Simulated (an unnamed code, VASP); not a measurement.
# MgZn3Te4: VASP beside the unnamed code

```
Mg Zn Te
1.0
     6.26457    0.00000    0.00000
     0.00000    6.26457    0.00000
     0.00000    0.00000    6.26457
Mg Zn Te
1 3 4
Cartesian
  0.0000 0.0000 0.0000
  0.0000 3.1323 3.1323
  3.1323 0.0000 3.1323
  3.1323 3.1323 0.0000
  1.6084 1.6084 4.6562
  1.6084 4.6562 1.6084
  4.6562 1.6084 1.6084
  4.6562 4.6562 4.6562
```

Alike in both runs: task single point; functional LDA; k mesh 6 × 6 × 6; occupations gaussian, width 0.02 eV; no spin polarisation.

|  | VASP | unnamed code |
| --- | --- | --- |
| version | VASP 6.6.1 | unnamed code |
| potentials or method | VASP PAW LDA potentials, release 64 (Mg, Zn, Te) | scalar-relativistic, plane waves, PAW |
| plane-wave cutoff (eV) | 600 | 420 |
| valence electrons in the cell | 62 | 110 |

```tsv
	VASP	unnamed code	unnamed code less VASP
gap on the k mesh at the Fermi level (eV)	1.05	1.02	-0.033
pressure (GPa)	-3.5	-3.5	0.00
rms of the force components (eV/Å)	0.049	0.054	+0.0055
```

LDA's correlation is that of Perdew and Zunger in VASP and of Perdew and Wang (1992) in the unnamed code. Atom by atom the forces differ by 0.006 eV/Å (rms over components). VASP's potentials hold 62 valence electrons a cell and the unnamed code's 110, so a difference there can come from the potentials and not from the codes.

Neither program's run includes spin-orbit coupling.

How long it took:

|  | VASP | unnamed code |
| --- | --- | --- |
| wall time | not given | 6.3 s |
| run on | 1 core | 4 threads |
| processor | virtual AMD Turin | Arm Neoverse V2 |
| launch command | `mpirun -np 1 vasp_std > vasp.out` | `dft run input.yaml --threads 4 --pin off --max-ram 8192MiB --backend cpu --events-out ev --progress --plain --runs-dir out` |

Each run was timed once on a host shared with other jobs, which can slow it. A time includes anything else that the run computed. The unnamed code was a development build.
